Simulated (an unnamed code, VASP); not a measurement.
# Two plane-wave programs on BiTe

```
Bi Te
1.0
    -2.42229   -1.39851   -3.31334
    -2.42229    4.19554    0.00000
     4.84459    2.79703   -3.31334
Bi Te
2 2
Direct
  0.50000 0.50000 0.00000
  0.00000 0.00000 0.50000
  0.50000 0.50000 0.50000
  0.00000 0.00000 0.00000
```

Alike in both runs: task single point; functional PBE; k mesh 8 × 8 × 6; occupations gaussian, width 0.15 eV; no spin polarisation.

```csv
,VASP,unnamed code
version,VASP 6.6.1,unnamed code
potentials or method,"VASP PAW PBE potentials, release 64 (Bi_d, Te)","scalar-relativistic, plane waves, PAW"
plane-wave cutoff (eV),500,699
valence electrons in the cell,42,62
```

|  | VASP | unnamed code | unnamed code less VASP |
| --- | --- | --- | --- |
| gap on the k mesh at the Fermi level (eV) | none | none | - |
| pressure (GPa) | 0.0 | 0.0 | +0.04 |
| traceless stress, the component that is largest in VASP (GPa) | -0.18 | -0.18 | 0.000 |

A gap of «none» marks a metal or a gap that the smearing closes. The functional is the same, so the differences come from potentials, cutoffs and numerics. VASP's potentials hold 42 valence electrons a cell and the unnamed code's 62, so a difference there can come from the potentials and not from the codes.

Spin-orbit coupling is off throughout.

Time and hardware:

|  | VASP | unnamed code |
| --- | --- | --- |
| wall time | not given | 24 s |
| run on | 1 core | 2 threads |
| processor | virtual AMD Turin | Arm Neoverse V2 |
| launch command | `mpirun -np 1 vasp_std > vasp.out` | `dft run input.yaml --threads 2 --pin off --max-ram 5120MiB --backend cpu --events-out ev --progress --plain --runs-dir out` |

Each time is that of a single run on a host shared with other jobs, which can slow it. A run may also have computed things that aren't shown. The unnamed code was a development build. These times show the scale of the cost.
